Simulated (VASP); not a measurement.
Write the native input for VASP 6.6.1 that does the following.

```yaml
Task: single point
Functional: PBEsol
Potentials_or_basis: VASP PAW PBE potentials, release 64 (Br)
Cutoff: 520 eV
k_mesh: 6 × 6 × 6
Occupations: gaussian, width 0.1 eV
Spin: no spin polarisation
Dipole_correction: no
Further_INCAR_settings: ALGO = Normal; EDIFF = 1e-06; NBANDS = 10
```

The structure of Br lies in POSCAR:

```
Br
1.0
    3.4138445046      0.0000000000      0.0000000000
   -1.7069222523      2.9564760656      0.0000000000
    0.0000000000      0.0000000000      3.1898109590
Br
1
Direct
    0.0000000000      0.0000000000      0.0000000000
```

These files were run (other wordings do the same):

INCAR

```
SYSTEM = Br
PREC = Accurate
ENCUT = 520
EDIFF = 1E-6
ISMEAR = 0
SIGMA = 0.1
LREAL = .False.
LASPH = .True.
NELM = 100
ALGO = Normal
ISIF = 2
LWAVE = .False.
LCHARG = .False.
GGA = PS
NBANDS = 10
```

KPOINTS

```
Automatic mesh
0
Gamma
  6 6 6
  0 0 0
```

Potentials or basis: VASP PAW PBE potentials, release 64 (Br).

Command:

```sh
$ cat potpaw_PBE.64/Br/POTCAR > POTCAR
$ mpirun -np 1 vasp_std > vasp.out
```

Results of the run:

| Item | Value |
| --- | --- |
| Pressure | -5.1 GPa |
| Band gap on the k mesh | zero (an odd number of electrons rules out a gap without spin polarisation) |

Caveat: the cell stands under tension; the PAW data sets were made with another functional, which shifts forces and pressure a little; an odd number of electrons without spin polarisation forces a metal; a magnetic or distorted state may lie lower.

Run time: 6.9 s on 1 thread of Intel(R) Xeon(R) Platinum 8488C (Sapphire Rapids), with other jobs on the host, peak memory 0.14 GiB.
